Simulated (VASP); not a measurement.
# As (R-3m) in VASP: further runs

Aim: see how the results for As move with the level of theory and the settings. Levels: PBEsol, PBE, LDA. Tasks: vibrations by perturbation theory, elastic constants.

Everything below comes from runs of VASP 6.6.1. Logs are shortened: lines on timing, memory, paths and dates and some standing lists are left out, and cuts for length are marked.

### 1 The cell of the first run

It takes space group R-3m (No. 166, trigonal). Conventional cell: a = 3.762 Å, b = 3.762 Å, c = 10.542 Å, α = 90.00°, β = 90.00°, γ = 120.00°. As (site symmetry 3m) has 6 As at 2.51 to 3.14 Å within 3.3 Å.

### 2 Vibrations by perturbation theory, PBEsol

INCAR reads:

```
SYSTEM = As
  PREC = Accurate
  ENCUT = 520
  EDIFF = 1E-8
  ISMEAR = -1
  SIGMA = 0.05
  LREAL = .FALSE.
  LASPH = .TRUE.
  NELM = 100
  ALGO = Normal
  ISIF = 2
  LWAVE = .FALSE.
  LCHARG = .TRUE.
  GGA = PS
  NBANDS = 12
  IBRION = 8
  NSW = 1
```

KPOINTS reads:

```
regular mesh
0
G
  8 8 8
  0 0 0
```

POSCAR reads:

```
As
1.0
    1.8807968987      1.0858785957      3.5140619945
   -1.8807968987      1.0858785957      3.5140619945
    0.0000000000     -2.1717571915      3.5140619945
As
2
Direct
    0.2260000000      0.2260000000      0.2260000000
    0.7740000000      0.7740000000      0.7740000000
```

Potentials or basis: VASP PAW PBE potentials, release 64 (As).

Command:

```
$ cat potpaw_PBE.64/As/POTCAR > POTCAR
$ mpirun -np 1 vasp_std > vasp.out
```

OUTCAR:

```text
SYSTEM = As
   PREC = Accurate
   ENCUT = 520
   EDIFF = 1E-8
   ISMEAR = -1
   LREAL = .FALSE.
   LASPH = .TRUE.
   NELM = 100
   ISIF = 2
   GGA = PS
   IBRION = 8
   NSW = 1

 ion  position               nearest neighbor table
   1  0.226  0.226  0.226-   2 2.51   2 2.51   2 2.51
   2  0.774  0.774  0.774-   1 2.51   1 2.51   1 2.51

  LATTYP: Found a trigonal (rhomboedric) cell.
 ALAT       =     4.1310000000
 COS(alpha) =     0.5854247172

  Lattice vectors:

 A1 = (   1.8807968987,   1.0858785957,   3.5140619945)
 A2 = (  -1.8807968987,   1.0858785957,   3.5140619945)
 A3 = (   0.0000000000,  -2.1717571915,   3.5140619945)

Analysis of symmetry for initial positions (statically):
=====================================================================
 Subroutine PRICEL returns:
 Original cell was already a primitive cell.

 Routine SETGRP: Setting up the symmetry group for a
 trigonal (rhombohedral) supercell.

 Subroutine GETGRP returns: Found 12 space group operations
 (whereof 12 operations were pure point group operations)
 out of a pool of 12 trial point group operations.

The static configuration has the point symmetry D_3d.

Analysis of symmetry for dynamics (positions and initial velocities):
=====================================================================
 Subroutine PRICEL returns:
 Original cell was already a primitive cell.

 Routine SETGRP: Setting up the symmetry group for a
 trigonal (rhombohedral) supercell.

 Subroutine GETGRP returns: Found 12 space group operations
 (whereof 12 operations were pure point group operations)
 out of a pool of 12 trial point group operations.

The dynamic configuration has the point symmetry D_3d.

 Subroutine INISYM returns: Found 12 space group operations
 (whereof 12 operations are pure point group operations),
 and found     1 'primitive' translations

----------------------------------------------------------------------------------------

                                     Primitive cell

  volume of cell :      43.0610

  direct lattice vectors                    reciprocal lattice vectors
     1.880796899  1.085878596  3.514061995     0.265844760  0.153485544  0.094856987
    -1.880796899  1.085878596  3.514061995    -0.265844760  0.153485544  0.094856987
     0.000000000 -2.171757191  3.514061995     0.000000000 -0.306971087  0.094856987

  length of vectors
     4.131000000  4.131000000  4.131000000     0.321292852  0.321292852  0.321292852

  position of ions in fractional coordinates (direct lattice)
     0.226000000  0.226000000  0.226000000
     0.774000000  0.774000000  0.774000000

  ion indices of the primitive-cell ions
   primitive index   ion index
                 1           1
                 2           2

----------------------------------------------------------------------------------------

 KPOINTS: regular mesh

Automatic generation of k-mesh.
 Grid dimensions read from file:
 generate k-points for:    8    8    8

 Generating k-lattice:

  Cartesian coordinates                     Fractional coordinates (reciprocal lattice)
     0.033230595  0.019185693  0.011857123     0.125000000  0.000000000 -0.000000000
    -0.033230595  0.019185693  0.011857123     0.000000000  0.125000000 -0.000000000
     0.000000000 -0.038371386  0.011857123    -0.000000000 -0.000000000  0.125000000

  Length of vectors
     0.040161606  0.040161606  0.040161606

  Shift w.r.t. Gamma in fractional coordinates (k-lattice)
     0.000000000  0.000000000  0.000000000

 Subroutine IBZKPT returns following result:
 ===========================================

 Found     65 irreducible k-points:

 Following reciprocal coordinates:
            Coordinates               Weight
  0.000000  0.000000  0.000000      1.000000
  0.125000  0.000000 -0.000000      6.000000
  0.250000  0.000000 -0.000000      6.000000
  0.375000  0.000000  0.000000      6.000000
  0.500000  0.000000 -0.000000      3.000000
  0.125000  0.125000 -0.000000      6.000000
[... 16 lines left out ...]
  0.250000  0.125000  0.125000      6.000000
  0.375000  0.125000  0.125000      6.000000
 [... further k-points ...]
   k-points           NKPTS =     65   k-points in BZ     NKDIM =     65   number of bands    NBANDS=     12
   number of dos      NEDOS =    301   number of ions     NIONS =      2
   total plane-waves  NPLWV =  32768
   dimension x,y,z NGX =    32 NGY =   32 NGZ =   32
[... 27 lines left out ...]
   EMIN   =  10.00;   EMAX   =-10.00  energy-range for DOS
   EFERMI =   0.00;   METHOD = LEGACY
   ISMEAR =    -1;   SIGMA  =   0.05  broadening in eV -4-tet -1-fermi 0-gaus
   EFERMI_NEDOS =   21; number of points for ismear=-14 and -15
   IALGO  =     38    algorithm
   IMIX   =      4    mixing-type and parameters
     AMIX     =   0.40;   BMIX     =  1.00
     AMIX_MAG =   1.60;   BMIX_MAG =  1.00
  volume/ion in A,a.u.               =      21.53       145.29
  Fermi-wavevector in a.u.,A,eV,Ry     =   1.006268  1.901570 13.776916  1.012575
  Thomas-Fermi vector in A             =   2.138999
   LORBIT       =      0    0 simple, 1 ext, 2 COOP (PROOUT), +10 PAW based schemes
   GGA     = PS    functional components
   LHFCALC =     F    Hartree Fock is set to
   AEXX    =    0.0000 exact exchange contribution
   IVDW    =     0    specifies the selected vdW correction
   LEPSILON=     F    determine dielectric tensor
   LRPA    =     F    only Hartree local field effects (RPA)
 non-spin polarized calculation
  energy-cutoff  :      520.00
  volume of cell :       43.06
 maximum number of plane-waves:      1170
   NGX = 15   NGY = 15   NGZ = 15

--------------------------------------- Ionic step        1  -------------------------------------------

 number of electron      10.0000000 magnetization

 Free energy of the ion-electron system (eV)
  ---------------------------------------------------
  ext. energy  EPLUGINS =         0.00000000
  ---------------------------------------------------
  free energy    TOTEN  =       -10.20910478 eV

  energy without entropy =      -10.20695126  energy(sigma->0) =      -10.20802802

 E-fermi :   5.4690     XC(G=0): -10.1059

 val. band max:        5.3768660785   @ k =   0.3750   0.1250   0.1250
 cond. band min:       5.4990908181   @ k =   0.3750   0.2500   0.2500
 fundamental gap:      0.1222247396
 Fermi energy:         5.4689869627

 k-point     1 :       0.0000    0.0000    0.0000
  band No.  band energies     occupation
      1      -9.7461      2.00000
      2      -0.4474      2.00000
      3       2.8505      2.00000
      4       3.3036      2.00000
      5       3.3036      2.00000
      6       6.8958      0.00000
      7       8.2263      0.00000
      8       8.2263      0.00000
      9      12.1645      0.00000
     10      12.1645      0.00000
     11      12.6752      0.00000
     12      14.0734      0.00000
[... 331 lines left out ...]
 k-point    24 :       0.3750    0.1250    0.1250
  band No.  band energies     occupation
      1      -8.6256      2.00000
      2      -3.3301      2.00000
      3       1.1009      2.00000
      4       3.0257      2.00000
      5       5.3769      1.72647
      6       5.5320      0.44203
      7       6.9010      0.00000
      8       8.8056      0.00000
      9      11.4902      0.00000
     10      13.0056      0.00000
     11      13.6605      0.00000
     12      16.4080      0.00000

 [... further k-points ...]

------------------------ aborting loop because EDIFF is reached ----------------------------------------

  FORCE on cell =-STRESS in cart. coord.  units (eV):
  Direction    XX          YY          ZZ          XY          YZ          ZX
  --------------------------------------------------------------------------------------
  -------------------------------------------------------------------------------------
  Total        0.2685525      0.2685525      0.0078353      0.0000000     -0.0000000      0.0000000
  in kB        9.9920817      9.9920817      0.2915291      0.0000000     -0.0000000      0.0000000
  external PRESSURE =       6.7585642 kB  Pullay stress =       0.0000000 kB

 VOLUME and BASIS-vectors are now :
 -----------------------------------------------------------------------------
  energy-cutoff  :      520.00
  volume of cell :       43.06
      direct lattice vectors                 reciprocal lattice vectors
     1.880796899  1.085878596  3.514061995     0.265844760  0.153485544  0.094856987
    -1.880796899  1.085878596  3.514061995    -0.265844760  0.153485544  0.094856987
     0.000000000 -2.171757191  3.514061995     0.000000000 -0.306971087  0.094856987

 POSITION                                       TOTAL-FORCE (eV/Angst)
 -----------------------------------------------------------------------------------
      0.00000     -0.00000      2.38253         0.000000     -0.000000      0.426665
      0.00000     -0.00000      8.15965         0.000000      0.000000     -0.426665
 -----------------------------------------------------------------------------------
    total drift:                                0.000000     -0.000000      0.000000

  FREE ENERGIE OF THE ION-ELECTRON SYSTEM (eV)
  ---------------------------------------------------
  free  energy   TOTEN  =       -10.2091047802 eV

  energy  without entropy=      -10.2069512610  energy(sigma->0) =      -10.20802802

[... ionic steps 2 to 3 ...]

--------------------------------------- Ionic step        4  -------------------------------------------

------------------------ aborting loop because EDIFF is reached ----------------------------------------

[... ionic steps 5 to 5 ...]

--------------------------------------- Ionic step        6  -------------------------------------------

 Free energy of the ion-electron system (eV)
  ---------------------------------------------------
  ---------------------------------------------------
  free energy    TOTEN  =        -0.04086640 eV

  energy without entropy =       -0.04086727

------------------------ aborting loop because EDIFF is reached ----------------------------------------

 INTERNAL STRAIN TENSOR  FOR ION    1  DIRECTION 3   (eV/Angst):
 -----------------------------------------------------------------------------
    -6.22607 -0.00000  0.00000
    -0.00000 -6.22607  0.00000
     0.00000  0.00000 -8.48065

 INTERNAL STRAIN TENSOR FOR ION    2 for displacements in x,y,z  (eV/Angst):
          X           Y           Z          XY          YZ          ZX
  --------------------------------------------------------------------------------
  x     0.00000    -0.00000     0.00000    -3.15850    -0.00000     6.96531
  y    -3.15850     3.15850    -0.00000     0.00000     7.01377     0.00000
  z     6.22607     6.22607     8.48065     0.00000    -0.00000     0.00000

 SECOND DERIVATIVES (NOT SYMMETRIZED)
 ------------------------------------
               1X          1Y          1Z          2X          2Y          2Z
  1X    -5.428772   -0.000000    0.000000    5.428772    0.000000    0.000000
  1Y     0.000000   -5.428772    0.000000   -0.000000    5.428772   -0.000000
  1Z     0.000000    0.000000   -9.010296    0.000000   -0.000000    9.010296
  2X     5.428772    0.000000    0.000000   -5.428772   -0.000000    0.000000
  2Y    -0.000000    5.428772   -0.000000    0.000000   -5.428772    0.000000
  2Z     0.000000   -0.000000    9.010296    0.000000    0.000000   -9.010296

 Eigenvectors and eigenvalues of the dynamical matrix
 ----------------------------------------------------

   1 f  =    7.667090 THz    48.173749 2PiTHz  255.746603 cm-1    31.708523 meV
             X         Y         Z           dx          dy          dz
      0.000000 -0.000000  2.382534    -0.000000   -0.000000    0.707107
      0.000000 -0.000000  8.159652     0.000000    0.000000   -0.707107
[... 11 lines left out ...]
   4 f  =    0.000000 THz     0.000000 2PiTHz    0.000002 cm-1     0.000000 meV
             X         Y         Z           dx          dy          dz
      0.000000 -0.000000  2.382534     0.689334    0.141573   -0.069104
      0.000000 -0.000000  8.159652     0.689334    0.141573   -0.069104

   5 f/i=    0.000000 THz     0.000000 2PiTHz    0.000002 cm-1     0.000000 meV
             X         Y         Z           dx          dy          dz
      0.000000 -0.000000  2.382534     0.107694   -0.197099    0.670488
      0.000000 -0.000000  8.159652     0.107694   -0.197099    0.670488

   6 f/i=    0.000000 THz     0.000001 2PiTHz    0.000004 cm-1     0.000000 meV
             X         Y         Z           dx          dy          dz
      0.000000 -0.000000  2.382534    -0.114979    0.664160    0.213707
      0.000000 -0.000000  8.159652    -0.114979    0.664160    0.213707

--------------------------------------------------------------------------------------------------------

 ELASTIC MODULI CONTR FROM IONIC RELAXATION (kBar)
 Direction    XX          YY          ZZ          XY          YZ          ZX
 --------------------------------------------------------------------------------
 XX        -228.4455    -91.6989   -218.0373     -0.0000    151.8298      0.0000
 YY         -91.6989   -228.4455   -218.0373      0.0000   -151.8298     -0.0000
 ZZ        -218.0373   -218.0373   -296.9926      0.0000      0.0000     -0.0000
 XY          -0.0000      0.0000      0.0000    -68.3733      0.0000    150.7808
 YZ         151.8298   -151.8298      0.0000      0.0000   -337.1535     -0.0000
 ZX           0.0000     -0.0000     -0.0000    150.7808     -0.0000   -332.5105
 --------------------------------------------------------------------------------
```

Run time: 3.1 min. Hardware: 1 thread of Intel Xeon Platinum 8259CL at 2.50GHz (Skylake/Cascade Lake), shared host; peak memory 0.39 GiB.

Results:

| Property | Result |
| --- | --- |
| Highest phonon frequency at Γ | 256 cm⁻¹ |

Phonon frequencies in cm⁻¹ (negative: imaginary):
```tsv
q point	frequencies
(0.000, 0.000, 0.000)	0 0 0 199 199 256
```

Caveat: the PAW data sets were made with another functional, which shifts forces and pressure a little.

### 3 Elastic constants, PBEsol

INCAR reads:

```
PREC = Accurate
ENCUT = 600
EDIFF = 1E-8
ISMEAR = -1
SIGMA = 0.05
LREAL = False
LASPH = True
NELM = 100
ALGO = Normal
ISIF = 3
LWAVE = False
LCHARG = False
GGA = PS
IBRION = 6
NFREE = 2
POTIM = 0.015
NSW = 1
```

KPOINTS reads:

```
regular mesh
0
Gamma
  8 8 8
```

POSCAR is that of step 2.

Potentials or basis: VASP PAW PBE potentials, release 64 (As).

Command:

```
$ cat potpaw_PBE.64/As/POTCAR > POTCAR
$ mpirun -np 1 vasp_std > vasp.out
```

Wall time 13 min (1 thread of Intel Xeon Platinum 8259CL at 2.50GHz (Skylake/Cascade Lake), shared host); peak memory 0.38 GiB.

It converged, with:

```
Voigt bulk modulus            : 60 GPa
Highest phonon frequency at Γ : 255 cm⁻¹
```

Phonon frequencies in cm⁻¹ (negative: imaginary):
```
              q point        frequencies
(0.000, 0.000, 0.000)  0 0 0 198 198 255
```

Elastic tensor in Voigt notation (GPa, in the Cartesian axes of the cell as first typed):
```
131  48  36 -20   0   0
 48 131  36  20   0   0
 36  36  39   0   0   0
-20  20   0  38   0   0
  0   0   0   0  38 -20
  0   0   0   0 -20  42
```

Clamped-ion elastic tensor (GPa):
```
154  57  58 -36   0   0
 57 154  58  36   0   0
 58  58  68   0   0   0
-36  36   0  72   0   0
  0   0   0   0  72 -36
  0   0   0   0 -36  49
```

On the elastic constants: the pressures along x, y and z are 1.0, 1.0 and 0.03 GPa, from the first "in kB" line of OUTCAR. That line isn't among those quoted here. By the convention of its IBRION = 6 tables, VASP leaves the pressure out of the nine constants of the upper-left block (C11, C12, …, C33). The slopes of stress against strain, which give the moduli and decide stability, include it. So each of those nine had the mean of the pressures along its two axes added, and the others, such as C44, are unchanged. For a stress that isn't hydrostatic this is approximate, and the constants may still be off by about 0.97 GPa. That makes C11 131 GPa in place of 130, and the Voigt bulk modulus 60 GPa in place of 59.

Caveat: the PAW data sets were made with another functional, which shifts forces and pressure a little.

### 4 Vibrations by perturbation theory, PBEsol

INCAR reads:

```
ALGO = Normal
EDIFF = 1E-8
ENCUT = 520
GGA = PS
IBRION = 8
ISIF = 2
ISMEAR = -1
LASPH = T
LCHARG = T
LREAL = F
LWAVE = F
NBANDS = 12
NELM = 60
NSW = 1
PREC = Accurate
SIGMA = 0.05
```

KPOINTS reads:

```
k-points
0
Gamma
  7 7 7
```

POSCAR is that of step 3.

Potentials or basis: VASP PAW PBE potentials, release 64 (As).

Command:

```
$ cat potpaw_PBE.64/As/POTCAR > POTCAR
$ mpirun -np 1 vasp_std > vasp.out
```

OUTCAR:

```text
EDIFF = 1E-8
   ENCUT = 520
   GGA = PS
   IBRION = 8
   ISIF = 2
   ISMEAR = -1
   LASPH = T
   LREAL = F
   NELM = 60
   NSW = 1
   PREC = Accurate

 ion  position               nearest neighbor table
   1  0.226  0.226  0.226-   2 2.51   2 2.51   2 2.51
   2  0.774  0.774  0.774-   1 2.51   1 2.51   1 2.51

  LATTYP: Found a trigonal (rhomboedric) cell.
 ALAT       =     4.1310000000
 COS(alpha) =     0.5854247172

  Lattice vectors:

[... 618 lines left out ...]
  2X     5.416654    0.000000   -0.000000   -5.416654   -0.000000    0.000000
  2Y     0.000000    5.416654   -0.000000    0.000000   -5.416654    0.000000
  2Z     0.000000   -0.000000    9.168203    0.000000    0.000000   -9.168203

 Eigenvectors and eigenvalues of the dynamical matrix
 ----------------------------------------------------

   1 f  =    7.733982 THz    48.594042 2PiTHz  257.977872 cm-1    31.985165 meV
             X         Y         Z           dx          dy          dz
      0.000000 -0.000000  2.382534    -0.000000   -0.000000    0.707107
      0.000000 -0.000000  8.159652     0.000000    0.000000   -0.707107
[... 16 lines left out ...]
   5 f  =    0.000000 THz     0.000000 2PiTHz    0.000002 cm-1     0.000000 meV
             X         Y         Z           dx          dy          dz
      0.000000 -0.000000  2.382534    -0.679077    0.157986   -0.117878
      0.000000 -0.000000  8.159652    -0.679077    0.157986   -0.117878

   6 f/i=    0.000000 THz     0.000001 2PiTHz    0.000005 cm-1     0.000001 meV
             X         Y         Z           dx          dy          dz
      0.000000 -0.000000  2.382534    -0.018184    0.370845    0.601783
      0.000000 -0.000000  8.159652    -0.018184    0.370845    0.601783

--------------------------------------------------------------------------------------------------------

 ELASTIC MODULI CONTR FROM IONIC RELAXATION (kBar)
 Direction    XX          YY          ZZ          XY          YZ          ZX
 --------------------------------------------------------------------------------
 XX        -204.0199    -66.4631   -213.3630     -0.0000    160.0762      0.0000
 YY         -66.4631   -204.0199   -213.3630      0.0000   -160.0762     -0.0000
 ZZ        -213.3630   -213.3630   -336.6110      0.0000      0.0000     -0.0000
 XY          -0.0000      0.0000      0.0000    -68.7784      0.0000    157.6714
 YZ         160.0762   -160.0762      0.0000      0.0000   -372.5641     -0.0000
 ZX           0.0000     -0.0000     -0.0000    157.6714     -0.0000   -361.4546
 --------------------------------------------------------------------------------
```

OSZICAR:

```text
N       E                     dE             d eps       ncg     rms          rms(c)
DAV:   1     0.287739404089E+02    0.28774E+02   -0.42295E+03  1056   0.695E+02
DAV:   2    -0.849882280889E+01   -0.37273E+02   -0.35559E+02  1424   0.113E+02
DAV:   3    -0.102469151827E+02   -0.17481E+01   -0.17405E+01  1336   0.244E+01
[... 36 lines left out ...]
RMM:   5    -0.408203427307E-01   -0.16531E-04   -0.11573E-06  1871   0.586E-03    0.199E-03
RMM:   6    -0.408204397058E-01   -0.96975E-07   -0.27578E-08  1928   0.608E-04    0.661E-04
RMM:   7    -0.408193701789E-01    0.10695E-05    0.49092E-09  1932   0.421E-04    0.843E-05
RMM:   8    -0.408192742160E-01    0.95963E-07    0.15695E-09  1965   0.612E-05    0.451E-05
RMM:   9    -0.408192460584E-01    0.28158E-07    0.30937E-10  1955   0.259E-05    0.299E-06
RMM:  10    -0.408192468640E-01   -0.80560E-09   -0.99639E-11  1811   0.803E-06    0.246E-06
 Linear response finished
```

Wall time 62 s (1 thread of Intel Xeon 6975P-C (Granite Rapids), shared host); peak memory 0.32 GiB.

Results:

```
Highest phonon frequency at Γ : 258 cm⁻¹
```

Phonon frequencies in cm⁻¹ (negative: imaginary):
```csv
q point,frequencies
"(0.000, 0.000, 0.000)",0 0 0 198 198 258
```

Caveat: the PAW data sets were made with another functional, which shifts forces and pressure a little.

(Part 1 of 3 ends here.)
